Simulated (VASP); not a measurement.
## Ni: single point with BLYP

Crystal: Ni.

```xyz
2
Lattice="2.5227 0.0000 0.0000 -1.2614 2.1847 0.0000 0.0000 0.0000 4.1565" Properties=species:S:1:pos:R:3 pbc="T T T"
Ni    0.0000    1.4565    1.0391
Ni    1.2614    0.7282    3.1174
```

This isn't the form of Ni at room conditions, which is fcc.

```json
{
  "Program": "VASP 6.6.1",
  "Task": "single point",
  "Functional": "BLYP",
  "Potentials or basis": "VASP PAW PBE potentials, release 64 (Ni)",
  "Cutoff": "520 eV",
  "k mesh": "23 × 23 × 13",
  "Occupations": "fermi-dirac, width 0.1 eV",
  "Spin": "no spin polarisation",
  "Dipole correction": "no",
  "Further INCAR settings": "ALGO = Normal; EDIFF = 1e-06; NBANDS = 17"
}
```

```
Pressure               : 0.2 GPa
Band gap on the k mesh : zero (bands 10 and 11 overlap by 0.48 eV)
```

Stress tensor (GPa, compression positive):
```
0.25 0.00 0.00
0.00 0.25 0.00
0.00 0.00 0.10
```

Levels at points of the mesh, in eV from the Fermi level:
| k point | band 6 | band 7 | band 8 | band 9 | band 10 | band 11 | band 12 | band 13 | band 14 | band 15 |
| --- | --- | --- | --- | --- | --- | --- | --- | --- | --- | --- |
| (0.00, 0.00, 0.00) | -1.45 | -1.45 | -1.05 | -1.05 | -0.17 | -0.17 | 0.08 | 5.59 | 22.77 | 23.84 |

Wall time 120 s on 1 thread of Intel(R) Xeon(R) Platinum 8259CL CPU @ 2.50GHz (Skylake/Cascade Lake) (shared host), peak memory 0.24 GiB.

Caveat: the PAW data sets were made with another functional, which shifts forces and pressure a little; the run has no spin polarisation. Spin polarisation is off, so any magnetic state and its effect on volume and gap are missing.
